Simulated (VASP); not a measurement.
# Y (Im-3m) in VASP: further runs

Y is run at these levels: PBE; tasks: single point.

Program: VASP 6.6.1. These are calculated values, not measurements. Logs are shortened: lines on timing, memory, paths and dates and some standing lists are left out, and cuts for length are marked.

## (1) The cell of the first run

Symmetry: Im-3m, No. 229, cubic system. The conventional cell has a = 3.537 Å, b = 3.537 Å, c = 3.537 Å, α = 90.00°, β = 90.00°, γ = 90.00°. Within 4.0 Å of Y (site symmetry m-3m) lie 14 Y at 3.06 to 3.54 Å.

## (2) Single point, PBE

The input, INCAR:

```
ALGO = Normal ; EDIFF = 1E-6
ENCUT = 500 ; GGA = PE
GGA_COMPAT = F ; ISIF = 2
ISMEAR = 0 ; LASPH = T
LCHARG = F ; LREAL = F
LWAVE = F ; NBANDS = 12
NELM = 120 ; PREC = Accurate
SIGMA = 0.1
```

The input, KPOINTS:

```
k-points
0
Gamma
  8 8 8
```

The input, POSCAR:

```
Y
1.0
   -1.7683155140      1.7683155140      1.7683155140
    1.7683155140     -1.7683155140      1.7683155140
    1.7683155140      1.7683155140     -1.7683155140
Y
1
Direct
    0.0000000000      0.0000000000      0.0000000000
```

Potentials or basis: VASP PAW PBE potentials, release 64 (Y_sv).

Run with:

```sh
$ cat potpaw_PBE.64/Y_sv/POTCAR > POTCAR
$ mpirun -np 1 vasp_std > vasp.out
```

OUTCAR:

```text
EDIFF = 1E-6
   ENCUT = 500
   GGA = PE
   ISIF = 2
   ISMEAR = 0
   LASPH = T
   LREAL = F
   NELM = 120
   PREC = Accurate

 ion  position               nearest neighbor table
   1  0.000  0.000  0.000-

  LATTYP: Found a body centered cubic cell.
 ALAT       =     3.5366310280

  Lattice vectors:

 A1 = (  -1.7683155140,   1.7683155140,   1.7683155140)
 A2 = (   1.7683155140,  -1.7683155140,   1.7683155140)
 A3 = (   1.7683155140,   1.7683155140,  -1.7683155140)

Analysis of symmetry for initial positions (statically):
=====================================================================
 Subroutine PRICEL returns:
 Original cell was already a primitive cell.

 Routine SETGRP: Setting up the symmetry group for a
 body centered cubic supercell.

 Subroutine GETGRP returns: Found 48 space group operations
 (whereof 48 operations were pure point group operations)
 out of a pool of 48 trial point group operations.

The static configuration has the point symmetry O_h .

Analysis of symmetry for dynamics (positions and initial velocities):
=====================================================================
 Subroutine PRICEL returns:
 Original cell was already a primitive cell.

 Routine SETGRP: Setting up the symmetry group for a
 body centered cubic supercell.

 Subroutine GETGRP returns: Found 48 space group operations
 (whereof 48 operations were pure point group operations)
 out of a pool of 48 trial point group operations.

The dynamic configuration has the point symmetry O_h .

 Subroutine INISYM returns: Found 48 space group operations
 (whereof 48 operations are pure point group operations),
 and found     1 'primitive' translations

----------------------------------------------------------------------------------------

                                     Primitive cell

  volume of cell :      22.1177

  direct lattice vectors                    reciprocal lattice vectors
    -1.768315514  1.768315514  1.768315514     0.000000000  0.282754970  0.282754970
     1.768315514 -1.768315514  1.768315514     0.282754970  0.000000000  0.282754970
     1.768315514  1.768315514 -1.768315514     0.282754970  0.282754970  0.000000000

  length of vectors
     3.062812314  3.062812314  3.062812314     0.399875913  0.399875913  0.399875913

  position of ions in fractional coordinates (direct lattice)
     0.000000000  0.000000000  0.000000000

  ion indices of the primitive-cell ions
[... 81 lines left out ...]
   ISYM   =      2    0-nonsym 1-usesym 2-fastsym
   POTIM  = 0.5000    time-step for ionic-motion
   TEBEG  =    0.0;   TEEND  =   0.0 temperature during run
   PSTRESS=    0.0 pullay stress
   NELECT =      11.0000    total number of electrons
   NUPDOWN=      -1.0000    fix difference up-down
   EMIN   =  10.00;   EMAX   =-10.00  energy-range for DOS
   EFERMI =   0.00;   METHOD = LEGACY
   ISMEAR =     0;   SIGMA  =   0.10  broadening in eV -4-tet -1-fermi 0-gaus
   EFERMI_NEDOS =   21; number of points for ismear=-14 and -15
   IALGO  =     38    algorithm
   IMIX   =      4    mixing-type and parameters
     AMIX     =   0.40;   BMIX     =  1.00
     AMIX_MAG =   1.60;   BMIX_MAG =  1.00
  volume/ion in A,a.u.               =      22.12       149.26
  Fermi-wavevector in a.u.,A,eV,Ry     =   1.297058  2.451084 22.889880  1.682359
  Thomas-Fermi vector in A             =   2.428475
   LORBIT       =      0    0 simple, 1 ext, 2 COOP (PROOUT), +10 PAW based schemes
   GGA     = PE    functional components
   LHFCALC =     F    Hartree Fock is set to
   AEXX    =    0.0000 exact exchange contribution
   IVDW    =     0    specifies the selected vdW correction
   LEPSILON=     F    determine dielectric tensor
   LRPA    =     F    only Hartree local field effects (RPA)
 non-spin polarized calculation
 Gauss-broadening in eV      SIGMA  =   0.10
  energy-cutoff  :      500.00
  volume of cell :       22.12
 maximum number of plane-waves:       586
 NGX is ok and might be reduce to    24
   NGX = 11   NGY = 11   NGZ = 11

 number of electron      11.0000000 magnetization

 Free energy of the ion-electron system (eV)
  ---------------------------------------------------
  ext. energy  EPLUGINS =         0.00000000
  ---------------------------------------------------
  free energy    TOTEN  =        -5.59713107 eV

  energy without entropy =       -5.58096956  energy(sigma->0) =       -5.58905031

 E-fermi :   5.2285     XC(G=0): -11.0837

 val. band max:        5.2171499689   @ k =  -0.3750  -0.3750   0.1250
 cond. band min:       5.2520070367   @ k =   0.3750   0.2500   0.0000
 fundamental gap:      0.0348570678
 Fermi energy:         5.2285151359

 k-point     1 :       0.0000    0.0000    0.0000
  band No.  band energies     occupation
      1     -36.8286      2.00000
      2     -15.9144      2.00000
      3     -15.9144      2.00000
      4     -15.9144      2.00000
      5       0.1946      2.00000
      6       7.3891      0.00000
      7       7.3891      0.00000
      8       7.3891      0.00000
      9      10.2163      0.00000
     10      10.2163      0.00000
     11      17.0784      0.00000
     12      17.0784      0.00000
[... 331 lines left out ...]
 k-point    24 :      -0.3750    0.3750    0.2500
  band No.  band energies     occupation
      1     -36.4251      2.00000
      2     -17.2718      2.00000
      3     -16.7193      2.00000
      4     -16.5767      2.00000
      5       3.9095      2.00000
      6       4.4158      2.00000
      7       7.7178      0.00000
      8       8.3326      0.00000
      9      11.7001      0.00000
     10      11.9388      0.00000
     11      18.8323      0.00000
     12      20.8026      0.00000

 [... further k-points ...]

------------------------ aborting loop because EDIFF is reached ----------------------------------------

  FORCE on cell =-STRESS in cart. coord.  units (eV):
  Direction    XX          YY          ZZ          XY          YZ          ZX
  --------------------------------------------------------------------------------------
  -------------------------------------------------------------------------------------
  Total        3.7135647      3.7135647      3.7135647     -0.0000000     -0.0000000     -0.0000000
  in kB      269.0062187    269.0062187    269.0062187     -0.0000000     -0.0000000     -0.0000000
  external PRESSURE =     269.0062187 kB  Pullay stress =       0.0000000 kB

 VOLUME and BASIS-vectors are now :
 -----------------------------------------------------------------------------
  energy-cutoff  :      500.00
  volume of cell :       22.12
      direct lattice vectors                 reciprocal lattice vectors
    -1.768315514  1.768315514  1.768315514     0.000000000  0.282754970  0.282754970
     1.768315514 -1.768315514  1.768315514     0.282754970  0.000000000  0.282754970
     1.768315514  1.768315514 -1.768315514     0.282754970  0.282754970  0.000000000

 POSITION                                       TOTAL-FORCE (eV/Angst)
 -----------------------------------------------------------------------------------
      0.00000      0.00000      0.00000         0.000000     -0.000000      0.000000
 -----------------------------------------------------------------------------------
    total drift:                                0.000000      0.000000      0.000000

  FREE ENERGIE OF THE ION-ELECTRON SYSTEM (eV)
  ---------------------------------------------------
  free  energy   TOTEN  =        -5.5971310688 eV

  energy  without entropy=       -5.5809695609  energy(sigma->0) =       -5.58905031
```

OSZICAR:

```text
N       E                     dE             d eps       ncg     rms          rms(c)
DAV:   1     0.270452369356E+02    0.27045E+02   -0.57360E+03   696   0.851E+02
DAV:   2    -0.439274570734E+01   -0.31438E+02   -0.30444E+02   824   0.172E+02
DAV:   3    -0.563314487747E+01   -0.12404E+01   -0.12231E+01   944   0.228E+01
DAV:   4    -0.565080792850E+01   -0.17663E-01   -0.17640E-01   804   0.273E+00
DAV:   5    -0.565105197503E+01   -0.24405E-03   -0.24404E-03   864   0.227E-01    0.281E+01
DAV:   6    -0.557829764776E+01    0.72754E-01   -0.17344E-01   836   0.282E+00    0.168E+01
DAV:   7    -0.559944181441E+01   -0.21144E-01   -0.23380E-01   928   0.331E+00    0.146E+00
DAV:   8    -0.559725094904E+01    0.21909E-02   -0.26307E-02   756   0.136E+00    0.246E-01
DAV:   9    -0.559713668723E+01    0.11426E-03   -0.64479E-04   848   0.214E-01    0.615E-02
DAV:  10    -0.559713051104E+01    0.61762E-05   -0.38283E-05   808   0.567E-02    0.968E-03
DAV:  11    -0.559713210172E+01   -0.15907E-05   -0.54891E-06   896   0.175E-02    0.108E-02
DAV:  12    -0.559713102603E+01    0.10757E-05   -0.16379E-06   752   0.104E-02    0.746E-04
DAV:  13    -0.559713106878E+01   -0.42746E-07   -0.29333E-08   396   0.155E-03
   1 F= -.55971311E+01 E0= -.55890503E+01  d E =-.161615E-01
```

stdout:

```text
POSCAR found type information on POSCAR Y
 POSCAR found :  1 types and       1 ions
 scaLAPACK will be used
 LDA part: xc-table for (Slater+PW92), standard interpolation
 POSCAR, INCAR and KPOINTS ok, starting setup
 FFT: planning ... GRIDC
 FFT: planning ... GRID_SOFT
 FFT: planning ... GRID
 WAVECAR not read
 entering main loop
```

Wall time 13 s (1 thread of Intel Xeon 8259CL, shared host); peak memory 0.15 GiB.

What came out:

* Free energy: -5.5971 eV
* Pressure: 26.9 GPa

## (3) Single point, PBE

This run uses another cell than the first one, of 33.02 Å³/atom, 1.493 times its volume.

The input, INCAR:

```
SYSTEM = Y
PREC = Accurate
ENCUT = 500
EDIFF = 1E-6
ISMEAR = 0
SIGMA = 0.1
LREAL = .FALSE.
LASPH = .TRUE.
NELM = 120
ALGO = Normal
ISIF = 2
LWAVE = .FALSE.
LCHARG = .TRUE.
GGA = PE
LELF = .TRUE.
LVHAR = .TRUE.
NBANDS = 12
GGA_COMPAT = .FALSE.
```

The input, KPOINTS:

```
Automatic mesh
0
G
  8 8 8
  0 0 0
```

The input, POSCAR:

```
Y
1.0
   -2.0210925601      2.0210925601      2.0210925601
    2.0210925601     -2.0210925601      2.0210925601
    2.0210925601      2.0210925601     -2.0210925601
Y
1
Direct
    0.0000000000      0.0000000000      0.0000000000
```

Potentials or basis: VASP PAW PBE potentials, release 64 (Y_sv).

Run with:

```sh
$ cat potpaw_PBE.64/Y_sv/POTCAR > POTCAR
$ mpirun -np 1 vasp_std > vasp.out
```

Wall time 22 s (1 thread of Intel Xeon 8259CL, shared host); peak memory 0.17 GiB.

It converged, with:

```yaml
Free_energy: -6.3144 eV
Pressure: -0.1 GPa
```

Levels at points of the mesh, in eV from the Fermi level:
```
           k point  band 2  band 3  band 4  band 5  band 6  band 7  band 8  band 9
(0.00, 0.00, 0.00)  -22.58  -22.58  -22.58   -4.81    1.65    1.65    1.65    3.55
(0.50, 0.00, 0.00)  -23.12  -22.75  -22.58   -1.99    0.17    0.72    3.49    4.12
(0.50, 0.50, 0.50)  -22.95  -22.95  -22.95   -1.45   -1.45    5.24    5.24    5.24
```
